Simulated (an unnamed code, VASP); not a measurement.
**YbRe in VASP and in the unnamed code**

Contents of POSCAR:

```
YbRe
1.0
    3.3045975893      0.0000000000      0.0000000000
    0.0000000000      3.3045975893      0.0000000000
    0.0000000000      0.0000000000      3.3045975893
Yb Re
1 1
Direct
    0.0000000000      0.0000000000      0.0000000000
    0.5000000000      0.5000000000      0.5000000000
```

The input INCAR.step1:

```
SYSTEM = YbRe
ALGO = Normal
EDIFF = 1E-4
ENCUT = 520
GGA = PE
ISMEAR = 0
LASPH = .TRUE.
LCHARG = .FALSE.
LREAL = .FALSE.
LWAVE = .TRUE.
NBANDS = 22
NELM = 80
PREC = Accurate
SIGMA = 0.05
```

INCAR.step2

```
SYSTEM = YbRe
ALGO = Normal
EDIFF = 1E-6
ENCUT = 520
ISIF = 2
ISMEAR = 0
ISTART = 1
LASPH = .TRUE.
LCHARG = .FALSE.
LMIXTAU = .TRUE.
LREAL = .FALSE.
LWAVE = .FALSE.
METAGGA = R2SCAN
NBANDS = 22
NELM = 80
PREC = Accurate
SIGMA = 0.05
```

The input KPOINTS:

```
k-points
0
G
  10 10 10
  0 0 0
```

Input for the unnamed code:

```yaml
crystal:
  lattice:
    - [3.3045975893, 0.0, 0.0]
    - [0.0, 3.3045975893, 0.0]
    - [0.0, 0.0, 3.3045975893]
  atoms:
    - { symbol: Yb, position: [0.0, 0.0, 0.0] }
    - { symbol: Re, position: [0.5, 0.5, 0.5] }
basis:
  ecutwfc: 500
  ecutrho_ratio: 4
kpoints:
  mp_grid: { grid: [10, 10, 10] }
hamiltonian:
  xc: r2scan
scf:
  occupations: { method: gaussian, width: 0.05 }
output:
  forces: true
  stress: true
  eigenvalues: true
```

Alike in both runs: task single point; functional r2SCAN; k mesh 10 × 10 × 10; occupations gaussian, width 0.05 eV; no spin polarisation.

|  | VASP | unnamed code |
| --- | --- | --- |
| version | VASP 6.6.1 | unnamed code |
| potentials or method | VASP PAW PBE potentials, release 64 (Yb, Re) | scalar-relativistic, plane waves, PAW |
| plane-wave cutoff (eV) | 520 | 500 |
| valence electrons in the cell | 31 | 39 |

|  | VASP | unnamed code | unnamed code less VASP |
| --- | --- | --- | --- |
| gap on the k mesh at the Fermi level (eV) | none | none | - |
| pressure (GPa) | 6.7 | 5.6 | -1.08 |

VASP's potentials were made for PBE, not for r2SCAN. A gap of «none» marks a metal or a gap that the smearing closes. The functional is the same, so the differences come from potentials, cutoffs and numerics. VASP's potentials hold 31 valence electrons a cell and the unnamed code's 39, so a difference there can come from the potentials and not from the codes.

Spin-orbit coupling is off throughout.

Time and hardware:

|  | VASP | unnamed code |
| --- | --- | --- |
| wall time | not given | 4.9 s |
| run on | 1 core | 2 threads |
| processor | AMD EPYC 9R45 (Zen 5) | Arm Neoverse V2 |
| launch command | `mpirun -np 1 vasp_std > vasp.out` | `dft run input.yaml --threads 2 --pin off --max-ram 2662MiB --backend cpu --events-out ev --progress --plain --runs-dir out` |

Each run was timed once on a shared host, so it is rough. A time includes anything else that the run computed. The unnamed code was a development build.
